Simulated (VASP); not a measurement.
# H20SO12 in VASP: further runs, part 2 of 3

VASP 6.6.1.

**3. Single point, PBE+D3(BJ)**

INCAR

```
PREC = Accurate
ENCUT = 520
EDIFF = 1E-6
ISMEAR = -1
SIGMA = 0.05
LREAL = Auto
LASPH = T
NELM = 120
ALGO = Normal
ISIF = 2
LWAVE = F
LCHARG = F
GGA = PE
IVDW = 12
NBANDS = 71
GGA_COMPAT = F
```

KPOINTS

```
Automatic mesh
0
Gamma
  1 1 1
```

POSCAR

```
H20SO12
1.0
    7.2048320000      0.0000000000      0.0000000000
    0.0000000000      7.2048320000      0.0000000000
    0.0000000000      0.0000000000      7.2048320000
O H S
12 20 1
Direct
    0.4809272444      0.4750561845      0.4540425092
    0.9026581050      0.4903237161      0.9554282459
    0.0840824602      0.5040644945      0.4021745406
    0.5128780241      0.0724097384      1.0592474606
    0.1786856376      0.9090427091      0.5348632695
    0.8297625816     -0.0108677066      0.2753429920
    0.1664299737      0.2200745278      1.0954176308
    0.1789354700      0.7802680201      1.0066438746
    0.6517570431      0.2273890633      0.7055403929
    0.5970715209      0.6085082900      0.1373106271
    0.8060979076      0.6975041195      0.6501886512
    0.4945569862      0.7858753681      0.7679707174
    0.3520831575      0.4571654134      0.4912952863
    0.5003447686      0.5174027653      0.3227694969
    0.9540264089      0.5867173586      1.0342503475
    0.8803536293      0.5625113813      0.8474173999
   -0.0356011077      0.4697958259      0.4492956949
    0.1240278746      0.3972889305      0.3283907244
    0.5567513580      0.0669967044      0.9197161016
    0.4134725140      0.1635707814      1.0650074839
    0.0782807982      0.9374264383      0.4322376983
    0.1656249584      0.7826136682      0.5392492150
    0.7281502192      0.0770871548      0.2947743958
    0.7650421273     -0.0920632154      0.1897476582
    0.0981563484      0.1165606637      1.0716141612
    0.1194892539      0.3056143433      1.0049089278
    0.1250410835      0.8058758344      0.8916654823
    0.2877652109      0.8635315855      1.0291704234
    0.7530918139      0.2847255842      0.7786857487
    0.5607070366      0.3210761889      0.6504940018
    0.5330728045      0.6541582094      0.0314927538
    0.6556155647      0.5042865677      0.0715630843
    0.6258993964      0.7880961000      0.6169609507
```

Potentials or basis: VASP PAW PBE potentials, release 64 (O, H, S).

Command:

```console
$ cat potpaw_PBE.64/O/POTCAR potpaw_PBE.64/H/POTCAR potpaw_PBE.64/S/POTCAR > POTCAR
$ mpirun -np 1 vasp_gam > vasp.out
```

OUTCAR:

```text
PREC = Accurate
   ENCUT = 520
   EDIFF = 1E-6
   ISMEAR = -1
   LREAL = Auto
   LASPH = T
   NELM = 120
   ISIF = 2
   GGA = PE
   IVDW = 12
 IVDW          = 12

 ion  position               nearest neighbor table
   1  0.481  0.475  0.454-  13 0.97  14 1.00
   2  0.903  0.490  0.955-  16 0.95  15 0.97
   3  0.084  0.504  0.402-  17 0.96  18 0.98
   4  0.513  0.072  0.059-  20 0.97  19 1.05
   5  0.179  0.909  0.535-  22 0.92  21 1.05
   6  0.830  0.989  0.275-  24 0.97  23 0.98
   7  0.166  0.220  0.095-  25 0.91  26 0.96
   8  0.179  0.780  0.007-  27 0.93  28 1.00
   9  0.652  0.227  0.706-  29 0.99  30 1.02
  10  0.597  0.609  0.137-  31 0.95  32 0.98
  11  0.806  0.698  0.650-  33 1.47
  12  0.495  0.786  0.768-  33 1.44
  13  0.352  0.457  0.491-   1 0.97
  14  0.500  0.517  0.323-   1 1.00
  15  0.954  0.587  0.034-   2 0.97
  16  0.880  0.563  0.847-   2 0.95
[... 14 lines left out ...]
  31  0.533  0.654  0.031-  10 0.95
  32  0.656  0.504  0.072-  10 0.98
  33  0.626  0.788  0.617-  12 1.44  11 1.47

  LATTYP: Found a simple cubic cell.
 ALAT       =     7.2048320000

  Lattice vectors:

 A1 = (   7.2048320000,   0.0000000000,   0.0000000000)
 A2 = (   0.0000000000,   7.2048320000,   0.0000000000)
 A3 = (   0.0000000000,   0.0000000000,   7.2048320000)

Analysis of symmetry for initial positions (statically):
=====================================================================
 Subroutine PRICEL returns:
 Original cell was already a primitive cell.

 Routine SETGRP: Setting up the symmetry group for a
 simple cubic supercell.

 Subroutine GETGRP returns: Found  1 space group operations
 (whereof  1 operations were pure point group operations)
 out of a pool of 48 trial point group operations.

The static configuration has the point symmetry C_1 .

Analysis of symmetry for dynamics (positions and initial velocities):
=====================================================================
 Subroutine PRICEL returns:
 Original cell was already a primitive cell.

 Routine SETGRP: Setting up the symmetry group for a
 simple cubic supercell.

 Subroutine GETGRP returns: Found  1 space group operations
 (whereof  1 operations were pure point group operations)
 out of a pool of 48 trial point group operations.

The dynamic configuration has the point symmetry C_1 .

 Subroutine INISYM returns: Found  1 space group operations
 (whereof  1 operations are pure point group operations),
 and found     1 'primitive' translations

----------------------------------------------------------------------------------------

                                     Primitive cell

  volume of cell :     374.0000

  direct lattice vectors                    reciprocal lattice vectors
     7.204832000  0.000000000  0.000000000     0.138795742  0.000000000  0.000000000
     0.000000000  7.204832000  0.000000000     0.000000000  0.138795742  0.000000000
     0.000000000  0.000000000  7.204832000     0.000000000  0.000000000  0.138795742

  length of vectors
     7.204832000  7.204832000  7.204832000     0.138795742  0.138795742  0.138795742

  position of ions in fractional coordinates (direct lattice)
     0.480927244  0.475056184  0.454042509
     0.902658105  0.490323716  0.955428246
     0.084082460  0.504064494  0.402174541
     0.512878024  0.072409738  0.059247461
     0.178685638  0.909042709  0.534863270
     0.829762582  0.989132293  0.275342992
[... 25 lines left out ...]
     0.655615565  0.504286568  0.071563084
     0.625899396  0.788096100  0.616960951

  ion indices of the primitive-cell ions
   primitive index   ion index
                 1           1
                 2           2
                 3           3
                 4           4
                 5           5
                 6           6
[... 25 lines left out ...]
                32          32
                33          33

----------------------------------------------------------------------------------------

 KPOINTS: Automatic mesh

Automatic generation of k-mesh.
 Grid dimensions read from file:
 generate k-points for:    1    1    1

 Generating k-lattice:

  Cartesian coordinates                     Fractional coordinates (reciprocal lattice)
     0.138795742  0.000000000  0.000000000     1.000000000  0.000000000  0.000000000
     0.000000000  0.138795742  0.000000000     0.000000000  1.000000000  0.000000000
     0.000000000  0.000000000  0.138795742     0.000000000  0.000000000  1.000000000

  Length of vectors
     0.138795742  0.138795742  0.138795742

  Shift w.r.t. Gamma in fractional coordinates (k-lattice)
     0.000000000  0.000000000  0.000000000

 Subroutine IBZKPT returns following result:
 ===========================================

 Found      1 irreducible k-points:

 Following reciprocal coordinates:
            Coordinates               Weight
  0.000000  0.000000  0.000000      1.000000
   k-points           NKPTS =      1   k-points in BZ     NKDIM =      1   number of bands    NBANDS=     71
   number of dos      NEDOS =    301   number of ions     NIONS =     33
   total plane-waves  NPLWV = 157464
   dimension x,y,z NGX =    54 NGY =   54 NGZ =   54
   dimension x,y,z NGXF=   108 NGYF=  108 NGZF=  108
   ions per type =              12  20   1
   NGX,Y,Z   is equivalent  to a cutoff of  12.46, 12.46, 12.46 a.u.
   NGXF,Y,Z  is equivalent  to a cutoff of  24.92, 24.92, 24.92 a.u.
 SYSTEM =  unknown system
   PREC   = accura    normal or accurate (medium, high low for compatibility)
   ISTART =      0    job   : 0-new  1-cont  2-samecut
   ICHARG =      2    charge: 1-file 2-atom 10-const
   ISPIN  =      1    spin polarized calculation?
   LNONCOLLINEAR =      F non collinear calculations
   LSORBIT =      F    spin-orbit coupling
   LASPH  =      T    aspherical Exc in radial PAW
   ENCUT  =  520.0 eV  38.22 Ry    6.18 a.u.  13.40 13.40 13.40*2*pi/ulx,y,z
   NELM   =    120;   NELMIN=  2; NELMDL= -5     # of ELM steps
   EDIFF  = 0.1E-05   stopping-criterion for ELM
   LREAL  =      T    real-space projection
   EDIFFG = 0.1E-04   stopping-criterion for IOM
   NSW    =      0    number of steps for IOM
   IBRION =     -1    ionic relax: 0-MD 1-quasi-New 2-CG
   NFREE  =      0    steps in history (QN), initial steepest desc. (CG)
   ISIF   =      2    stress and relaxation
   ISYM   =      2    0-nonsym 1-usesym 2-fastsym
   POTIM  = 0.5000    time-step for ionic-motion
   TEBEG  =    0.0;   TEEND  =   0.0 temperature during run
   PSTRESS=    0.0 pullay stress
   NELECT =      98.0000    total number of electrons
   NUPDOWN=      -1.0000    fix difference up-down
   EMIN   =  10.00;   EMAX   =-10.00  energy-range for DOS
   EFERMI =   0.00;   METHOD = LEGACY
   ISMEAR =    -1;   SIGMA  =   0.05  broadening in eV -4-tet -1-fermi 0-gaus
   EFERMI_NEDOS =   21; number of points for ismear=-14 and -15
   IALGO  =     38    algorithm
   IMIX   =      4    mixing-type and parameters
     AMIX     =   0.40;   BMIX     =  1.00
     AMIX_MAG =   1.60;   BMIX_MAG =  1.00
  volume/ion in A,a.u.               =      11.33        76.48
  Fermi-wavevector in a.u.,A,eV,Ry     =   1.047594  1.979666 14.931757  1.097453
  Thomas-Fermi vector in A             =   2.182481
   LORBIT       =      0    0 simple, 1 ext, 2 COOP (PROOUT), +10 PAW based schemes
   GGA     = PE    functional components
   LHFCALC =     F    Hartree Fock is set to
   AEXX    =    0.0000 exact exchange contribution
   IVDW    =    12    specifies the selected vdW correction
   LEPSILON=     F    determine dielectric tensor
   LRPA    =     F    only Hartree local field effects (RPA)
 non-spin polarized calculation
  energy-cutoff  :      520.00
  volume of cell :      374.00
 maximum number of plane-waves:      5030
 NGX is ok and might be reduce to    54

 number of electron      98.0000005 magnetization

 Free energy of the ion-electron system (eV)
  ---------------------------------------------------
  ext. energy  EPLUGINS =         0.00000000
  ---------------------------------------------------
  free energy    TOTEN  =      -161.61234740 eV

  energy without entropy =     -161.61234740  energy(sigma->0) =     -161.61234740

 E-fermi :  -1.8746     XC(G=0):  -6.7832

 val. band max:       -3.0770138749   @ k =   0.0000   0.0000   0.0000
 cond. band min:      -0.7134512752   @ k =   0.0000   0.0000   0.0000
 fundamental gap:      2.3635625997
 Fermi energy:        -1.8745519632

 k-point     1 :       0.0000    0.0000    0.0000
  band No.  band energies     occupation
      1     -25.2308      2.00000
      2     -22.8862      2.00000
      3     -22.7810      2.00000
      4     -22.6899      2.00000
      5     -22.4210      2.00000
      6     -22.0781      2.00000
[... 53 lines left out ...]
     60       5.6504      0.00000
     61       6.0964      0.00000
 [bands above 61 left out]

------------------------ aborting loop because EDIFF is reached ----------------------------------------

 Edisp (eV)   -1.23845

 E8    (eV) :    -0.2754

  FORCE on cell =-STRESS in cart. coord.  units (eV):
  Direction    XX          YY          ZZ          XY          YZ          ZX
  --------------------------------------------------------------------------------------
  -------------------------------------------------------------------------------------
  Total      -1.16963     5.77408    -0.09807    -0.29924    -1.79029    -0.57141
  in kB      -5.01059    24.73555    -0.42010    -1.28191    -7.66942    -2.44785
  external pressure =        6.43 kB  Pullay stress =        0.00 kB

 VOLUME and BASIS-vectors are now :
 -----------------------------------------------------------------------------
  energy-cutoff  :      520.00
  volume of cell :      374.00
      direct lattice vectors                 reciprocal lattice vectors
     7.204832000  0.000000000  0.000000000     0.138795742  0.000000000  0.000000000
     0.000000000  7.204832000  0.000000000     0.000000000  0.138795742  0.000000000
     0.000000000  0.000000000  7.204832000     0.000000000  0.000000000  0.138795742

 POSITION                                       TOTAL-FORCE (eV/Angst)
 -----------------------------------------------------------------------------------
      3.46500      3.42270      3.27130         0.529102     -0.110336      0.960770
      6.50350      3.53270      6.88370         0.350341     -1.019975      0.869349
      0.60580      3.63170      2.89760         0.719007     -0.002844     -0.114172
      3.69520      0.52170      0.42687         1.265517     -0.873237     -2.307233
      1.28740      6.54950      3.85360        -1.764465      3.932447     -2.133176
      5.97830      7.12653      1.98380        -0.105457      0.237953      0.162444
[... 25 lines left out ...]
      4.72360      3.63330      0.51560         0.782053     -0.148482      0.538933
      4.50950      5.67810      4.44510         0.555836     -0.382079     -0.898575
 -----------------------------------------------------------------------------------
    total drift:                                0.001664     -0.005390      0.002352

  FREE ENERGIE OF THE ION-ELECTRON SYSTEM (eV)
  ---------------------------------------------------
  free  energy   TOTEN  =      -162.8507938293 eV

  energy  without entropy=     -162.8507938290  energy(sigma->0) =     -162.85079383
```

It took 74 s on 1 thread of Intel Xeon (Emerald Rapids), shared host; peak memory 0.37 GiB.

Results:

| Item | Value |
| --- | --- |
| Free energy | -162.8508 eV |
| Pressure | 0.6 GPa |
| Largest force | 4.809 eV/Å |
| Band gap on the k mesh | 2.36 eV |
| Dispersion energy per atom | -0.038 eV |

Forces in eV/Å, atoms in the order of the input:
```
O    0.529 -0.110  0.961
O    0.350 -1.020  0.869
O    0.719 -0.003 -0.114
O    1.266 -0.873 -2.307
O   -1.764  3.932 -2.133
O   -0.105  0.238  0.162
O    2.337  2.956  1.028
O    1.115 -0.187  2.497
O   -0.414  0.257  0.026
O    0.439 -0.935  0.450
O   -0.534  0.277 -0.032
O   -0.008 -0.146  0.588
H   -0.296  0.461 -0.721
H   -0.422  0.049  0.118
H    0.470  0.015  0.788
H   -0.453  0.669 -1.736
H   -0.619 -0.110  0.299
H   -0.156 -0.132 -0.313
H   -0.974  0.653  2.478
H   -0.543  0.157 -0.138
H    1.709 -0.233  1.867
H   -0.137 -3.645  0.147
H    0.242  0.225  0.112
H    0.102 -0.539 -0.184
H   -2.152 -3.598 -0.215
H   -0.413  1.031 -0.515
H   -0.300  0.824 -2.126
H   -0.783 -0.381 -0.472
H   -0.934  0.151 -0.533
H    1.691 -0.712  0.419
H   -1.298  1.262 -0.911
H    0.782 -0.148  0.539
S    0.556 -0.382 -0.899
```

Caveat: the k points lie up to 0.87 Å⁻¹ apart.

**4. Single point, PBE+D3(BJ)**

INCAR

```
  PREC = Accurate
  ENCUT = 520
  EDIFF = 1E-6
  ISMEAR = -1
  SIGMA = 0.05
  LREAL = Auto
  LASPH = T
  NELM = 120
  ALGO = Normal
  ISIF = 2
  LWAVE = F
  LCHARG = T
  GGA = PE
  IVDW = 12
  LELF = T
  LVHAR = T
  NBANDS = 71
  GGA_COMPAT = F
```

KPOINTS

```
regular mesh
0
Gamma
  1 1 1
```

POSCAR

```
H20SO12
1.0
    7.2048320000      0.0000000000      0.0000000000
    0.0000000000      7.2048320000      0.0000000000
    0.0000000000      0.0000000000      7.2048320000
O H S
12 20 1
Direct
    0.4981101572      0.6052882288      0.4597747734
    0.8494438177      0.4993176801      0.9563304183
    0.1287608094      0.5316570879      0.3206736812
    0.4665480056      0.0166416094      1.0249649124
    0.1392260083      0.9127763146      0.4778459789
    0.7552709071      0.0333387371      0.2711374811
    0.1194476152      0.2323857100      1.1231490200
    0.1637650954      0.7149507442      0.9485162180
    0.6363229566      0.2371325244      0.7109256677
    0.6403341535      0.6832914355      0.1778251040
    0.8153278244      0.6920772060      0.5624975017
    0.5879665202      0.7781722044      0.7986029376
    0.3651160777      0.6058295322      0.4485461979
    0.5515603972      0.6317010584      0.3195771949
    0.9206876718      0.5897014670      0.8924427384
    0.7946472590      0.4317102744      0.8423513553
    0.0557681289      0.5805270685      0.4154295340
    0.1128825766      0.3940827489      0.3077517977
    0.5061464306      0.0866918202      0.9087512381
    0.3511532261      0.0787249446      1.0632308984
    0.0835272772      0.8744686899      0.6027066280
    0.2379930580      0.8301928484      0.4457564035
    0.6617364569      0.0868167363      0.2037105098
    0.7659998179     -0.0934928115      0.2257235144
    0.0330472661      0.1248051308      1.1460225582
    0.0630271462      0.3327627903      1.0392469942
    0.2386870367      0.8227117579      0.9433391368
    0.1354091254      0.6734230583      1.0754032849
    0.6589744216      0.1742302943      0.5988203472
    0.5733790878      0.3438664496      0.6453169206
    0.5775152009      0.7353398386      0.0642485488
    0.7046798593      0.5808462987      0.1138819059
    0.6402647557      0.7896506123      0.6069121390
```

Command:

```console
$ cat potpaw_PBE.64/O/POTCAR potpaw_PBE.64/H/POTCAR potpaw_PBE.64/S/POTCAR > POTCAR
$ mpirun -np 1 vasp_gam > vasp.out
```

Run time: 55 s. Hardware: 1 thread of Intel Xeon (Emerald Rapids), shared host; peak memory 0.37 GiB.

The run converged. Its results:

```
Free energy                : -162.8361 eV
Pressure                   : 1.4 GPa
Largest force              : 4.049 eV/Å
Band gap on the k mesh     : 4.23 eV
Dispersion energy per atom : -0.038 eV
```

Forces in eV/Å, atoms in the order of the input:
```
O    0.105 -1.177  0.666
O   -1.220 -2.702 -1.462
O    1.833 -0.793 -1.493
O   -0.270  1.166 -0.980
O   -1.281  0.552  1.698
O    3.345 -0.702  2.171
O   -0.380 -0.137 -0.566
O   -1.351 -1.544 -0.390
O   -1.181  2.403  0.320
O   -0.436  0.440 -1.859
O   -0.176  0.090  0.378
O   -0.707 -0.752  1.059
H   -1.435 -0.367 -0.076
H    0.048  0.115  0.100
H    1.139  1.623 -0.428
H    0.402  0.383  1.730
H   -1.886  0.749  1.690
H    0.037  0.551 -0.156
H   -0.374 -0.759  1.106
H    0.007  0.377  0.069
H    0.975  0.206 -1.931
H    0.462 -0.427  0.197
H   -2.740  1.158 -2.101
H   -0.217 -0.114  0.133
H    0.093  1.402 -0.287
H   -0.038 -1.694  0.986
H    1.030  1.069  0.465
H    0.494  0.412  0.093
H    0.967 -1.874 -1.589
H    0.187 -0.325  1.111
H   -0.040  0.230  0.839
H    0.924 -0.464 -0.184
S    1.687  0.906 -1.308
```

Stress tensor (GPa, compression positive):
```
 2.47 -0.39 -0.53
-0.39  1.19  1.87
-0.53  1.87  0.48
```

Levels at points of the mesh, in eV from the valence-band top:
```csv
k point,band 47,band 48,band 49,band 50,band 51,band 52
"(0.00, 0.00, 0.00)",-0.62,-0.44,0.00,4.23,4.38,6.67
```

Caveat: the k points lie up to 0.87 Å⁻¹ apart.

[end of part 2 of 3]
